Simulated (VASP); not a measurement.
# Tc (P6_3/mmc) in VASP: electric field gradients with PBE

Aim: the electric field gradients of Tc with PBE.

Everything below comes from runs of VASP 6.6.1. Logs are shortened: lines on timing, memory, paths and dates and some standing lists are left out, and cuts for length are marked.

## 1. The cell of the first run

Symmetry: P6_3/mmc, No. 194, hexagonal system. The conventional cell has a = 2.737 Å, b = 2.737 Å, c = 4.395 Å, α = 90.00°, β = 90.00°, γ = 120.00°. Within 3.6 Å of Tc (site symmetry -6m2) lie 12 Tc at 2.71 to 2.74 Å.

## 2. Electric field gradients, PBE

INCAR reads:

```
SYSTEM = Tc
PREC = Accurate
ENCUT = 400
EDIFF = 1E-8
ISMEAR = -1
SIGMA = 0.08
LREAL = .False.
LASPH = .True.
NELM = 120
ALGO = Normal
ISIF = 2
LWAVE = .False.
LCHARG = .False.
GGA = PE
LEFG = .True.
NBANDS = 20
GGA_COMPAT = .False.
```

KPOINTS reads:

```
Automatic mesh
0
Gamma
  14 14 8
  0 0 0
```

POSCAR reads:

```
Tc
1.0
    2.7365804042      0.0000000000      0.0000000000
   -1.3682902021      2.3699481495      0.0000000000
    0.0000000000      0.0000000000      4.3949028000
Tc
2
Direct
    0.3333333333      0.6666666667      0.2500000000
    0.6666666667      0.3333333333      0.7500000000
```

Potentials or basis: VASP PAW PBE potentials, release 64 (Tc_pv).

Started as:

```bash
cat potpaw_PBE.64/Tc_pv/POTCAR > POTCAR
mpirun -np 1 vasp_std > vasp.out
```

OUTCAR:

```text
SYSTEM = Tc
   PREC = Accurate
   ENCUT = 400
   EDIFF = 1E-8
   ISMEAR = -1
   LREAL = .False.
   LASPH = .True.
   NELM = 120
   ISIF = 2
   GGA = PE

 ion  position               nearest neighbor table
   1  0.333  0.667  0.250-   2 2.71   2 2.71   2 2.71   2 2.71   2 2.71   2 2.71
   2  0.667  0.333  0.750-   1 2.71   1 2.71   1 2.71   1 2.71   1 2.71   1 2.71

  LATTYP: Found a hexagonal cell.
 ALAT       =     2.7365804042
 C/A-ratio  =     1.6059834358

  Lattice vectors:

 A1 = (   2.7365804042,   0.0000000000,   0.0000000000)
 A2 = (  -1.3682902021,   2.3699481495,   0.0000000000)
 A3 = (   0.0000000000,   0.0000000000,   4.3949028000)

Analysis of symmetry for initial positions (statically):
=====================================================================
 Subroutine PRICEL returns:
 Original cell was already a primitive cell.

 Routine SETGRP: Setting up the symmetry group for a
 hexagonal supercell.

 Subroutine GETGRP returns: Found 24 space group operations
 (whereof 12 operations were pure point group operations)
 out of a pool of 24 trial point group operations.

The static configuration has the point symmetry D_3d.
 The point group associated with its full space group is D_6h.

Analysis of symmetry for dynamics (positions and initial velocities):
=====================================================================
 Subroutine PRICEL returns:
 Original cell was already a primitive cell.

 Routine SETGRP: Setting up the symmetry group for a
 hexagonal supercell.

 Subroutine GETGRP returns: Found 24 space group operations
 (whereof 12 operations were pure point group operations)
 out of a pool of 24 trial point group operations.

The dynamic configuration has the point symmetry D_3d.
 The point group associated with its full space group is D_6h.

 Subroutine INISYM returns: Found 24 space group operations
 (whereof 12 operations are pure point group operations),
 and found     1 'primitive' translations

----------------------------------------------------------------------------------------

                                     Primitive cell

  volume of cell :      28.5034

  direct lattice vectors                    reciprocal lattice vectors
     2.736580404  0.000000000  0.000000000     0.365419557  0.210975080  0.000000000
    -1.368290202  2.369948149  0.000000000     0.000000000  0.421950160  0.000000000
     0.000000000  0.000000000  4.394902800     0.000000000  0.000000000  0.227536318

  length of vectors
     2.736580404  2.736580404  4.394902800     0.421950160  0.421950160  0.227536318

  position of ions in fractional coordinates (direct lattice)
     0.333333333  0.666666667  0.250000000
     0.666666667  0.333333333  0.750000000

  ion indices of the primitive-cell ions
   primitive index   ion index
                 1           1
                 2           2

----------------------------------------------------------------------------------------

 KPOINTS: Automatic mesh

Automatic generation of k-mesh.
 Grid dimensions read from file:
 generate k-points for:   14   14    8

 Generating k-lattice:

  Cartesian coordinates                     Fractional coordinates (reciprocal lattice)
     0.026101397  0.015069649  0.000000000     0.071428571  0.000000000  0.000000000
     0.000000000  0.030139297  0.000000000     0.000000000  0.071428571  0.000000000
     0.000000000  0.000000000  0.028442040     0.000000000  0.000000000  0.125000000

  Length of vectors
     0.030139297  0.030139297  0.028442040

  Shift w.r.t. Gamma in fractional coordinates (k-lattice)
     0.000000000  0.000000000  0.000000000

 Subroutine IBZKPT returns following result:
 ===========================================

 Found    120 irreducible k-points:

 Following reciprocal coordinates:
            Coordinates               Weight
  0.000000  0.000000  0.000000      1.000000
  0.071429  0.000000  0.000000      6.000000
  0.142857  0.000000  0.000000      6.000000
  0.214286  0.000000  0.000000      6.000000
  0.285714  0.000000  0.000000      6.000000
  0.357143  0.000000  0.000000      6.000000
[... 16 lines left out ...]
  0.285714  0.285714  0.000000      6.000000
  0.357143  0.285714  0.000000      6.000000
 [... further k-points ...]
   k-points           NKPTS =    120   k-points in BZ     NKDIM =    120   number of bands    NBANDS=     20
   number of dos      NEDOS =    301   number of ions     NIONS =      2
   total plane-waves  NPLWV =   9720
   dimension x,y,z NGX =    18 NGY =   18 NGZ =   30
   dimension x,y,z NGXF=    36 NGYF=   36 NGZF=   60
   ions per type =               2
   NGX,Y,Z   is equivalent  to a cutoff of  10.93, 10.93, 11.35 a.u.
   NGXF,Y,Z  is equivalent  to a cutoff of  21.87, 21.87, 22.70 a.u.
 SYSTEM =  Tc
   PREC   = accura    normal or accurate (medium, high low for compatibility)
   ISTART =      0    job   : 0-new  1-cont  2-samecut
   ICHARG =      2    charge: 1-file 2-atom 10-const
   ISPIN  =      1    spin polarized calculation?
   LNONCOLLINEAR =      F non collinear calculations
   LSORBIT =      F    spin-orbit coupling
   LASPH  =      T    aspherical Exc in radial PAW
   ENCUT  =  400.0 eV  29.40 Ry    5.42 a.u.   4.46  4.46  7.17*2*pi/ulx,y,z
   NELM   =    120;   NELMIN=  2; NELMDL= -5     # of ELM steps
   EDIFF  = 0.1E-07   stopping-criterion for ELM
   LREAL  =      F    real-space projection
   EDIFFG = 0.1E-06   stopping-criterion for IOM
   NSW    =      0    number of steps for IOM
   IBRION =     -1    ionic relax: 0-MD 1-quasi-New 2-CG
   NFREE  =      0    steps in history (QN), initial steepest desc. (CG)
   ISIF   =      2    stress and relaxation
   ISYM   =      2    0-nonsym 1-usesym 2-fastsym
   POTIM  = 0.5000    time-step for ionic-motion
   TEBEG  =    0.0;   TEEND  =   0.0 temperature during run
   PSTRESS=    0.0 pullay stress
   NELECT =      26.0000    total number of electrons
   NUPDOWN=      -1.0000    fix difference up-down
   EMIN   =  10.00;   EMAX   =-10.00  energy-range for DOS
   EFERMI =   0.00;   METHOD = LEGACY
   ISMEAR =    -1;   SIGMA  =   0.08  broadening in eV -4-tet -1-fermi 0-gaus
   EFERMI_NEDOS =   21; number of points for ismear=-14 and -15
   IALGO  =     38    algorithm
   IMIX   =      4    mixing-type and parameters
     AMIX     =   0.40;   BMIX     =  1.00
     AMIX_MAG =   1.60;   BMIX_MAG =  1.00
  volume/ion in A,a.u.               =      14.25        96.18
  Fermi-wavevector in a.u.,A,eV,Ry     =   1.587695  3.000309 34.297246  2.520776
  Thomas-Fermi vector in A             =   2.686813
   LORBIT       =      0    0 simple, 1 ext, 2 COOP (PROOUT), +10 PAW based schemes
   GGA     = PE    functional components
   LHFCALC =     F    Hartree Fock is set to
   AEXX    =    0.0000 exact exchange contribution
   IVDW    =     0    specifies the selected vdW correction
   LEPSILON=     F    determine dielectric tensor
   LRPA    =     F    only Hartree local field effects (RPA)
 non-spin polarized calculation
  energy-cutoff  :      400.00
  volume of cell :       28.50
 maximum number of plane-waves:       543
 NGX is ok and might be reduce to    18

 number of electron      25.9999995 magnetization

 Free energy of the ion-electron system (eV)
  ---------------------------------------------------
  ext. energy  EPLUGINS =         0.00000000
  ---------------------------------------------------
  free energy    TOTEN  =       -20.71914376 eV

  energy without entropy =      -20.67700592  energy(sigma->0) =      -20.69807484

 E-fermi :  12.7043     XC(G=0): -13.8218

 val. band max:       12.6897924195   @ k =   0.3571   0.1429   0.2500
 cond. band min:      12.7046326277   @ k =   0.2143   0.0000   0.2500
 fundamental gap:      0.0148402083
 Fermi energy:        12.7043036372

 k-point     1 :       0.0000    0.0000    0.0000
  band No.  band energies     occupation
      1     -26.7359      2.00000
      2     -25.6157      2.00000
      3     -25.6157      2.00000
      4     -25.4281      2.00000
      5     -25.4281      2.00000
      6     -25.3918      2.00000
[... 12 lines left out ...]
     19      23.8202      0.00000
     20      27.0399      0.00000
[... 507 lines left out ...]
 k-point    24 :       0.3571    0.2857    0.0000
  band No.  band energies     occupation
      1     -26.3996      2.00000
      2     -26.1915      2.00000
      3     -26.1776      2.00000
      4     -25.9780      2.00000
      5     -25.9373      2.00000
      6     -25.8693      2.00000
[... 12 lines left out ...]
     19      21.5583      0.00000
     20      26.8904      0.00000

 [... further k-points ...]

------------------------ aborting loop because EDIFF is reached ----------------------------------------

  FORCE on cell =-STRESS in cart. coord.  units (eV):
  Direction    XX          YY          ZZ          XY          YZ          ZX
  --------------------------------------------------------------------------------------
  -------------------------------------------------------------------------------------
  Total        0.4988411      0.4988411      0.2170053     -0.0000000      0.0000000      0.0000000
  in kB       28.0399000     28.0399000     12.1978882     -0.0000000      0.0000000      0.0000000
  external PRESSURE =      22.7592294 kB  Pullay stress =       0.0000000 kB

 VOLUME and BASIS-vectors are now :
 -----------------------------------------------------------------------------
  energy-cutoff  :      400.00
  volume of cell :       28.50
      direct lattice vectors                 reciprocal lattice vectors
     2.736580404  0.000000000  0.000000000     0.365419557  0.210975080  0.000000000
    -1.368290202  2.369948149  0.000000000     0.000000000  0.421950160  0.000000000
     0.000000000  0.000000000  4.394902800     0.000000000  0.000000000  0.227536318

 POSITION                                       TOTAL-FORCE (eV/Angst)
 -----------------------------------------------------------------------------------
     -0.00000      1.57997      1.09873        -0.000000      0.000000      0.000000
      1.36829      0.78998      3.29618         0.000000      0.000000      0.000000
 -----------------------------------------------------------------------------------
    total drift:                               -0.000000      0.000000     -0.000000

  FREE ENERGIE OF THE ION-ELECTRON SYSTEM (eV)
  ---------------------------------------------------
  free  energy   TOTEN  =       -20.7191437574 eV

  energy  without entropy=      -20.6770059161  energy(sigma->0) =      -20.69807484

 Electric field gradients (V/A^2)
---------------------------------------------------------------------
 ion       V_xx      V_yy      V_zz      V_xy      V_xz      V_yz
---------------------------------------------------------------------
   1       8.628     8.627   -17.255    -0.001     0.000    -0.000
   2       8.628     8.627   -17.255    -0.001    -0.000     0.000
---------------------------------------------------------------------

 Electric field gradients after diagonalization (V/A^2)
 (convention: |V_zz| > |V_xx| > |V_yy|)
----------------------------------------------------------------------
 ion       V_xx      V_yy      V_zz     asymmetry (V_yy - V_xx)/ V_zz
----------------------------------------------------------------------
   1       8.628     8.626   -17.255       0.000
   2       8.628     8.626   -17.255       0.000
----------------------------------------------------------------------

           NMR quadrupolar parameters

 Cq : quadrupolar parameter    Cq=e*Q*V_zz/h
 eta: asymmetry parameters     (V_yy - V_xx)/ V_zz
 Q  : nuclear electric quadrupole moment in mb (millibarn)
----------------------------------------------------------------------
 ion       Cq(MHz)       eta       Q (mb)
----------------------------------------------------------------------
   1      -0.042       0.000       1.000
   2      -0.042       0.000       1.000
----------------------------------------------------------------------
```

It used 46 s of CPU time on 1 thread of Intel Xeon 8481C, on a shared host.

Results:

| Item | Value |
| --- | --- |
| Free energy | -20.7191 eV |
| Pressure | 2.3 GPa |
| Band gap on the k mesh | zero (bands 13 and 14 overlap by 3.37 eV) |
| Largest electric field gradient by atom | Tc -17.3 V/Å² |

Electric field gradients, principal values (V/Å²):
```csv
atom,least,middle,greatest (by size)
1 Tc,8.626,8.628,-17.255
2 Tc,8.626,8.628,-17.255
```

Caveat: without QUAD_EFG the Cq values of the log hold for a quadrupole moment of 1 mb, not for the nuclei.
